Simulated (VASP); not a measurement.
Write the native input for VASP 6.6.1 that does the following.

```
Task                   : single point
Functional             : r2SCAN
Potentials or basis    : VASP PAW PBE potentials, release 64 (Ba_sv, Zr_sv, O)
Cutoff                 : 520 eV
k mesh                 : 6 × 6 × 6
Occupations            : gaussian, width 0.01 eV
Spin                   : no spin polarisation
Dipole correction      : no
Further INCAR settings : ALGO = Normal; EDIFF = 1e-06; NBANDS = 28
```

BaZrO3:

```
Ba Zr O
1.0
     4.20535   -0.05761    0.00000
    -0.05761    4.20535    0.00000
     0.00000    0.00000    4.20535
Ba Zr O
1 1 3
Direct
  0.00000 0.00000 0.00000
  0.50000 0.50000 0.50000
  0.00000 0.50000 0.50000
  0.50000 0.00000 0.50000
  0.50000 0.50000 0.00000
```

This cell differs from its parent crystal: shear xy strain -2.7%.

These files were run (other wordings do the same):

POSCAR

```
BaZrO3
1.0
    4.2053517891     -0.0576133195      0.0000000000
   -0.0576133195      4.2053517891      0.0000000000
    0.0000000000      0.0000000000      4.2053517891
Ba Zr O
1 1 3
Direct
    0.0000000000      0.0000000000      0.0000000000
    0.5000000000      0.5000000000      0.5000000000
    0.0000000000      0.5000000000      0.5000000000
    0.5000000000      0.0000000000      0.5000000000
    0.5000000000      0.5000000000      0.0000000000
```

INCAR.step1

```
  PREC = Accurate
  ENCUT = 520
  ISMEAR = 0
  SIGMA = 0.01
  LREAL = F
  LASPH = T
  NELM = 100
  NBANDS = 28
  GGA = PE
  ALGO = Normal
  EDIFF = 1E-4
  LWAVE = T
  LCHARG = F
```

INCAR.step2

```
  PREC = Accurate
  ENCUT = 520
  EDIFF = 1E-6
  ISMEAR = 0
  SIGMA = 0.01
  LREAL = F
  LASPH = T
  NELM = 100
  ALGO = Normal
  ISIF = 2
  LWAVE = F
  LCHARG = F
  METAGGA = R2SCAN
  LMIXTAU = T
  NBANDS = 28
  ISTART = 1
```

KPOINTS

```
Automatic mesh
0
Gamma
  6 6 6
```

Potentials or basis: VASP PAW PBE potentials, release 64 (Ba_sv, Zr_sv, O).

Launch:

```sh
$ cat potpaw_PBE.64/Ba_sv/POTCAR potpaw_PBE.64/Zr_sv/POTCAR potpaw_PBE.64/O/POTCAR > POTCAR
$ cp INCAR.step1 INCAR
$ mpirun -np 1 vasp_std > vasp.out
$ cp INCAR.step2 INCAR
$ mpirun -np 1 vasp_std > vasp.out
```

Results of the run:

| Item | Value |
| --- | --- |
| Pressure | 1.0 GPa |
| Band gap on the k mesh | 3.56 eV (least direct gap 3.78 eV) |

Caveat: the cell differs from its parent crystal (shear xy strain -2.7%); the PAW data sets were made with another functional, which shifts forces and pressure a little; spin-orbit coupling is left out, which moves the levels of the heavy elements.

Wall time 2.4 min on 1 thread of Intel(R) Xeon(R) Platinum 8488C (Sapphire Rapids), on a shared host, peak memory 0.26 GiB.
